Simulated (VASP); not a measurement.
# PtSe2 (P-3m1) in VASP: a series of runs

Aim: see how the results for PtSe2 move with the level of theory and the settings. Levels: PBE, LDA, r2SCAN. Tasks: single point.

Program: VASP 6.6.1. These are calculated values, not measurements. Logs are shortened: lines on timing, memory, paths and dates and some standing lists are left out, and cuts for length are marked.

**1. The cell of the first run**

The structure is trigonal, space group P-3m1 (No. 164). Conventional cell: a = 3.729 Å, b = 3.729 Å, c = 5.277 Å, α = 90.00°, β = 90.00°, γ = 120.00°. Within 3.3 Å of Pt (site symmetry -3m) lie 6 Se at 2.51 Å. Within 3.5 Å of Se (site symmetry 3m) lie 3 Pt at 2.51 Å and 6 Se at 3.37 to 3.44 Å.

**2. Single point, PBE**

Input file INCAR:

```
SYSTEM = PtSe2
PREC     = Accurate       ! precision mode
ENCUT    = 500            ! plane-wave cutoff, eV
EDIFF    = 1E-6           ! SCF threshold, eV
ISMEAR   = -1             ! smearing method
SIGMA    = 0.02           ! smearing width, eV
LREAL    = .False.        ! projectors in reciprocal space
LASPH    = .True.         ! aspherical terms in the spheres
NELM     = 120            ! most SCF steps
ALGO     = Normal         ! electronic algorithm
ISIF     = 2              ! what is computed and relaxed
LWAVE    = .False.        ! write WAVECAR
LCHARG   = .False.        ! write CHGCAR
GGA      = PE             ! functional
NBANDS   = 18             ! bands
GGA_COMPAT= .False.
```

Input file KPOINTS:

```
Automatic mesh
0
Gamma
  6 6 4
  0 0 0
```

Input file POSCAR:

```
PtSe2
1.0
    3.7286503718      0.0000000000      0.0000000000
   -1.8643251859      3.2291059439      0.0000000000
    0.0000000000      0.0000000000      5.2771565663
Pt Se
1 2
Direct
    0.0000000000      0.0000000000      0.0000000000
    0.3333333333      0.6666666667      0.2462188986
    0.6666666667      0.3333333333      0.7537811014
```

Potentials or basis: VASP PAW PBE potentials, release 64 (Pt, Se).

On the command line:

```sh
$ cat potpaw_PBE.64/Pt/POTCAR potpaw_PBE.64/Se/POTCAR > POTCAR
$ mpirun -np 1 vasp_std > vasp.out
```

OUTCAR:

```text
SYSTEM = PtSe2
   PREC = Accurate
   ENCUT = 500
   EDIFF = 1E-6
   ISMEAR = -1
   LREAL = .False.
   LASPH = .True.
   NELM = 120
   ISIF = 2
   GGA = PE

 ion  position               nearest neighbor table
   1  0.000  0.000  0.000-   2 2.51   3 2.51   3 2.51   2 2.51   3 2.51   2 2.51
   2  0.333  0.667  0.246-   1 2.51   1 2.51   1 2.51
   3  0.667  0.333  0.754-   1 2.51   1 2.51   1 2.51

  LATTYP: Found a hexagonal cell.
 ALAT       =     3.7286503718
 C/A-ratio  =     1.4152993818

  Lattice vectors:

 A1 = (   3.7286503718,   0.0000000000,   0.0000000000)
 A2 = (  -1.8643251859,   3.2291059439,   0.0000000000)
 A3 = (   0.0000000000,   0.0000000000,   5.2771565663)

Analysis of symmetry for initial positions (statically):
=====================================================================
 Subroutine PRICEL returns:
 Original cell was already a primitive cell.

 Routine SETGRP: Setting up the symmetry group for a
 hexagonal supercell.

 Subroutine GETGRP returns: Found 12 space group operations
 (whereof 12 operations were pure point group operations)
 out of a pool of 24 trial point group operations.

The static configuration has the point symmetry D_3d.

Analysis of symmetry for dynamics (positions and initial velocities):
=====================================================================
 Subroutine PRICEL returns:
 Original cell was already a primitive cell.

 Routine SETGRP: Setting up the symmetry group for a
 hexagonal supercell.

 Subroutine GETGRP returns: Found 12 space group operations
 (whereof 12 operations were pure point group operations)
 out of a pool of 24 trial point group operations.

The dynamic configuration has the point symmetry D_3d.

 Subroutine INISYM returns: Found 12 space group operations
 (whereof 12 operations are pure point group operations),
 and found     1 'primitive' translations

----------------------------------------------------------------------------------------

                                     Primitive cell

  volume of cell :      63.5381

  direct lattice vectors                    reciprocal lattice vectors
     3.728650372  0.000000000  0.000000000     0.268193555  0.154841621  0.000000000
    -1.864325186  3.229105944  0.000000000     0.000000000  0.309683243  0.000000000
     0.000000000  0.000000000  5.277156566     0.000000000  0.000000000  0.189495988

  length of vectors
     3.728650372  3.728650372  5.277156566     0.309683243  0.309683243  0.189495988

  position of ions in fractional coordinates (direct lattice)
     0.000000000  0.000000000  0.000000000
     0.333333333  0.666666667  0.246218899
     0.666666667  0.333333333  0.753781101

  ion indices of the primitive-cell ions
   primitive index   ion index
                 1           1
                 2           2
                 3           3

----------------------------------------------------------------------------------------

 KPOINTS: Automatic mesh

Automatic generation of k-mesh.
 Grid dimensions read from file:
 generate k-points for:    6    6    4

 Generating k-lattice:

  Cartesian coordinates                     Fractional coordinates (reciprocal lattice)
     0.044698926  0.025806937  0.000000000     0.166666667 -0.000000000  0.000000000
     0.000000000  0.051613874  0.000000000     0.000000000  0.166666667  0.000000000
     0.000000000  0.000000000  0.047373997     0.000000000  0.000000000  0.250000000

  Length of vectors
     0.051613874  0.051613874  0.047373997

  Shift w.r.t. Gamma in fractional coordinates (k-lattice)
     0.000000000  0.000000000  0.000000000

 Subroutine IBZKPT returns following result:
 ===========================================

 Found     24 irreducible k-points:

 Following reciprocal coordinates:
            Coordinates               Weight
  0.000000  0.000000  0.000000      1.000000
  0.166667  0.000000  0.000000      6.000000
  0.333333  0.000000  0.000000      6.000000
  0.500000  0.000000  0.000000      3.000000
  0.166667  0.166667  0.000000      6.000000
  0.333333  0.166667  0.000000     12.000000
[... 16 lines left out ...]
  0.333333  0.166667  0.500000     12.000000
  0.333333  0.333333  0.500000      2.000000
   k-points           NKPTS =     24   k-points in BZ     NKDIM =     24   number of bands    NBANDS=     18
   number of dos      NEDOS =    301   number of ions     NIONS =      3
   total plane-waves  NPLWV =  31360
   dimension x,y,z NGX =    28 NGY =   28 NGZ =   40
   dimension x,y,z NGXF=    56 NGYF=   56 NGZF=   80
   ions per type =               1   2
   NGX,Y,Z   is equivalent  to a cutoff of  12.48, 12.48, 12.60 a.u.
   NGXF,Y,Z  is equivalent  to a cutoff of  24.97, 24.97, 25.20 a.u.
 SYSTEM =  PtSe2
   PREC   = accura    normal or accurate (medium, high low for compatibility)
   ISTART =      0    job   : 0-new  1-cont  2-samecut
   ICHARG =      2    charge: 1-file 2-atom 10-const
   ISPIN  =      1    spin polarized calculation?
   LNONCOLLINEAR =      F non collinear calculations
   LSORBIT =      F    spin-orbit coupling
   LASPH  =      T    aspherical Exc in radial PAW
   ENCUT  =  500.0 eV  36.75 Ry    6.06 a.u.   6.80  6.80  9.62*2*pi/ulx,y,z
   NELM   =    120;   NELMIN=  2; NELMDL= -5     # of ELM steps
   EDIFF  = 0.1E-05   stopping-criterion for ELM
   LREAL  =      F    real-space projection
   EDIFFG = 0.1E-04   stopping-criterion for IOM
   NSW    =      0    number of steps for IOM
   IBRION =     -1    ionic relax: 0-MD 1-quasi-New 2-CG
   NFREE  =      0    steps in history (QN), initial steepest desc. (CG)
   ISIF   =      2    stress and relaxation
   ISYM   =      2    0-nonsym 1-usesym 2-fastsym
   POTIM  = 0.5000    time-step for ionic-motion
   TEBEG  =    0.0;   TEEND  =   0.0 temperature during run
   PSTRESS=    0.0 pullay stress
   NELECT =      22.0000    total number of electrons
   NUPDOWN=      -1.0000    fix difference up-down
   EMIN   =  10.00;   EMAX   =-10.00  energy-range for DOS
   EFERMI =   0.00;   METHOD = LEGACY
   ISMEAR =    -1;   SIGMA  =   0.02  broadening in eV -4-tet -1-fermi 0-gaus
   EFERMI_NEDOS =   21; number of points for ismear=-14 and -15
   IALGO  =     38    algorithm
   IMIX   =      4    mixing-type and parameters
     AMIX     =   0.40;   BMIX     =  1.00
     AMIX_MAG =   1.60;   BMIX_MAG =  1.00
  volume/ion in A,a.u.               =      21.18       142.93
  Fermi-wavevector in a.u.,A,eV,Ry     =   1.149576  2.172384 17.980444  1.321525
  Thomas-Fermi vector in A             =   2.286245
   LORBIT       =      0    0 simple, 1 ext, 2 COOP (PROOUT), +10 PAW based schemes
   GGA     = PE    functional components
   LHFCALC =     F    Hartree Fock is set to
   AEXX    =    0.0000 exact exchange contribution
   IVDW    =     0    specifies the selected vdW correction
   LEPSILON=     F    determine dielectric tensor
   LRPA    =     F    only Hartree local field effects (RPA)
 non-spin polarized calculation
  energy-cutoff  :      500.00
  volume of cell :       63.54
 maximum number of plane-waves:      1651
 NGX is ok and might be reduce to    28

 number of electron      21.9999999 magnetization

 Free energy of the ion-electron system (eV)
  ---------------------------------------------------
  ext. energy  EPLUGINS =         0.00000000
  ---------------------------------------------------
  free energy    TOTEN  =       -14.24735314 eV

  energy without entropy =      -14.24663124  energy(sigma->0) =      -14.24699219

 E-fermi :   6.0087     XC(G=0): -10.3852

 val. band max:        5.8458498737   @ k =   0.0000   0.1667   0.2500
 cond. band min:       6.0327588855   @ k =   0.3333   0.3333   0.0000
 fundamental gap:      0.1869090117
 Fermi energy:         6.0086607275

 k-point     1 :       0.0000    0.0000    0.0000
  band No.  band energies     occupation
      1      -9.4182      2.00000
      2      -6.9456      2.00000
      3      -0.9589      2.00000
      4      -0.2364      2.00000
      5      -0.2364      2.00000
      6       2.0901      2.00000
[... 10 lines left out ...]
     17      13.3652      0.00000
     18      17.6556      0.00000

 k-point     2 :       0.1667    0.0000    0.0000
  band No.  band energies     occupation
      1      -9.1231      2.00000
      2      -7.0382      2.00000
      3      -0.6112      2.00000
      4      -0.0719      2.00000
      5      -0.0585      2.00000
      6       1.6009      2.00000
[... 10 lines left out ...]
     17      14.2323      0.00000
     18      15.0554      0.00000

 k-point     3 :       0.3333    0.0000    0.0000
  band No.  band energies     occupation
      1      -8.3818      2.00000
      2      -7.2677      2.00000
      3      -0.3968      2.00000
      4       0.2495      2.00000
      5       0.4546      2.00000
      6       0.7317      2.00000
[... 10 lines left out ...]
     17      13.9719      0.00000
     18      14.9590      0.00000

 k-point     4 :       0.5000    0.0000    0.0000
  band No.  band energies     occupation
      1      -7.6683      2.00000
      2      -7.6427      2.00000
      3      -1.1581      2.00000
      4       0.3288      2.00000
      5       0.8180      2.00000
      6       1.7236      2.00000
[... 375 lines left out ...]
      4      -0.1280      2.00000
      5       0.5863      2.00000
      6       1.2835      2.00000
[... 10 lines left out ...]
     17      14.1690      0.00000
     18      14.6371      0.00000

 k-point    23 :       0.3333    0.1667    0.5000
  band No.  band energies     occupation
      1      -7.7272      2.00000
      2      -7.5316      2.00000
      3      -0.9330      2.00000
      4      -0.1608      2.00000
      5       0.5878      2.00000
      6       1.3686      2.00000
[... 10 lines left out ...]
     17      14.2236      0.00000
     18      15.6127      0.00000

 k-point    24 :       0.3333    0.3333    0.5000
  band No.  band energies     occupation
      1      -7.5205      2.00000
      2      -7.5205      2.00000
      3      -0.2044      2.00000
      4      -0.2044      2.00000
      5      -0.1801      2.00000
      6       1.5472      2.00000
[... 10 lines left out ...]
     17      13.5837      0.00000
     18      15.9101      0.00000

------------------------ aborting loop because EDIFF is reached ----------------------------------------

  FORCE on cell =-STRESS in cart. coord.  units (eV):
  Direction    XX          YY          ZZ          XY          YZ          ZX
  --------------------------------------------------------------------------------------
  -------------------------------------------------------------------------------------
  Total        1.7277154      1.7277154      1.0201627      0.0000000      0.0000000      0.0000000
  in kB       43.5661164     43.5661164     25.7244495      0.0000000      0.0000000      0.0000000
  external PRESSURE =      37.6188941 kB  Pullay stress =       0.0000000 kB

 VOLUME and BASIS-vectors are now :
 -----------------------------------------------------------------------------
  energy-cutoff  :      500.00
  volume of cell :       63.54
      direct lattice vectors                 reciprocal lattice vectors
     3.728650372  0.000000000  0.000000000     0.268193555  0.154841621  0.000000000
    -1.864325186  3.229105944  0.000000000     0.000000000  0.309683243  0.000000000
     0.000000000  0.000000000  5.277156566     0.000000000  0.000000000  0.189495988

 POSITION                                       TOTAL-FORCE (eV/Angst)
 -----------------------------------------------------------------------------------
      0.00000      0.00000      0.00000        -0.000000      0.000000      0.000000
     -0.00000      2.15274      1.29934        -0.000000      0.000000      0.172467
      1.86433      1.07637      3.97782         0.000000     -0.000000     -0.172467
 -----------------------------------------------------------------------------------
    total drift:                               -0.000000      0.000000      0.000000

  FREE ENERGIE OF THE ION-ELECTRON SYSTEM (eV)
  ---------------------------------------------------
  free  energy   TOTEN  =       -14.2473531397 eV

  energy  without entropy=      -14.2466312388  energy(sigma->0) =      -14.24699219
```

It took 26 s on 1 thread of Intel Xeon (Emerald Rapids), shared host; peak memory 0.19 GiB.

What came out:

```
Free energy            : -14.2474 eV
Pressure               : 3.8 GPa
Largest force          : 0.172 eV/Å
Band gap on the k mesh : zero (bands 11 and 12 overlap by 0.15 eV)
```

Forces in eV/Å, atoms in the order of the input:
```
Pt   0.000  0.000  0.000
Se   0.000  0.000  0.172
Se   0.000  0.000 -0.172
```

Stress tensor (GPa, compression positive):
```
4.36 0.00 0.00
0.00 4.36 0.00
0.00 0.00 2.57
```

Caveat: the cell stands under pressure; spin-orbit coupling is left out, which moves the levels of the heavy elements.

[end of part 1 of 2]

The gap in the log of VASP goes by the Fermi energy; the results here count the filled bands.